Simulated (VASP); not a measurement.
A run of VASP 6.6.1 is set up as follows.

File INCAR:

```
SYSTEM = LiY3
PREC = Accurate
ENCUT = 750
EDIFF = 1E-6
ISMEAR = 1
SIGMA = 0.15
LREAL = .FALSE.
LASPH = .TRUE.
NELM = 120
ALGO = Normal
ISIF = 2
LWAVE = .FALSE.
LCHARG = .FALSE.
GGA = CA
NBANDS = 26
GGA_COMPAT = .FALSE.
```

The input KPOINTS:

```
Automatic mesh
0
G
  5 5 5
  0 0 0
```

The input POSCAR:

```
LiY3
1.0
    0.0000000000      3.8736757214      3.8736757214
    3.8736757214      0.0000000000      3.8736757214
    3.8736757214      3.8736757214      0.0000000000
Li Y
1 3
Direct
    0.0000000000      0.0000000000      0.0000000000
    0.2500000000      0.2500000000      0.2500000000
    0.7500000000      0.7500000000      0.7500000000
    0.5000000000      0.5000000000      0.5000000000
```

Potentials or basis: VASP PAW LDA potentials, release 64 (Li_sv, Y_sv).

Command:

```sh
$ cat potpaw_LDA.64/Li_sv/POTCAR potpaw_LDA.64/Y_sv/POTCAR > POTCAR
$ mpirun -np 1 vasp_std > vasp.out
```

(1) Estimate the band gap on the k mesh.

(2) Predict the pressure.

Results:

(1) zero (bands 18 and 19 overlap by 0.55 eV).

(2) -2.6 GPa.

The LDA single point behind this (4 atoms in its input) took 65 s (wall time) on one MPI rank of Intel Xeon (Emerald Rapids). The host was shared, so the time is rough.
